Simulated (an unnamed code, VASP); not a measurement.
## CuO2: VASP beside the unnamed code

```xyz
3
Lattice="0.0000 2.5828 2.5828 2.5828 0.0000 2.5828 2.5828 2.5828 0.0000" Properties=species:S:1:pos:R:3 pbc="T T T"
Cu    0.0000    0.0000    0.0000
O     1.2914    1.2914    1.2914
O     3.8742    3.8742    3.8742
```

Alike in both runs: task single point; functional PBE; k mesh 14 × 14 × 14; occupations gaussian, width 0.1 eV; no spin polarisation; Hubbard terms Cu d U = 4.0 eV.

|  | VASP | unnamed code |
| --- | --- | --- |
| version | VASP 6.6.1 | unnamed code |
| potentials or method | VASP PAW PBE potentials, release 64 (Cu_sv_GW, O) | scalar-relativistic, plane waves, PAW |
| plane-wave cutoff (eV) | 820 | 420 |
| valence electrons in the cell | 31 | 31 |

```csv
,VASP,unnamed code,unnamed code less VASP
gap on the k mesh at the Fermi level (eV),none,none,-
pressure (GPa),-19.7,-18.0,+1.65
```

The programs project onto different local orbitals, so the same U acts differently, and such runs can settle in different states. A gap of «none» marks a metal or a gap that the smearing closes. The unnamed code's warnings: filled band counts differ across k points.

Time and hardware:

|  | VASP | unnamed code |
| --- | --- | --- |
| wall time | not given | 9.3 s |
| run on | 1 core | 1 thread |
| processor | AMD EPYC 7R43 (Zen 3) | Arm Neoverse V1 |
| launch command | `mpirun -np 1 vasp_std > vasp.out` | `dft run input.yaml --threads 1 --pin off --max-ram 2560MiB --backend cpu --events-out ev --progress --plain --runs-dir out` |

Each time is that of a single run on a shared host, so it is rough. A run may also have computed things that aren't shown. The unnamed code was a development build. These times show the scale of the cost.
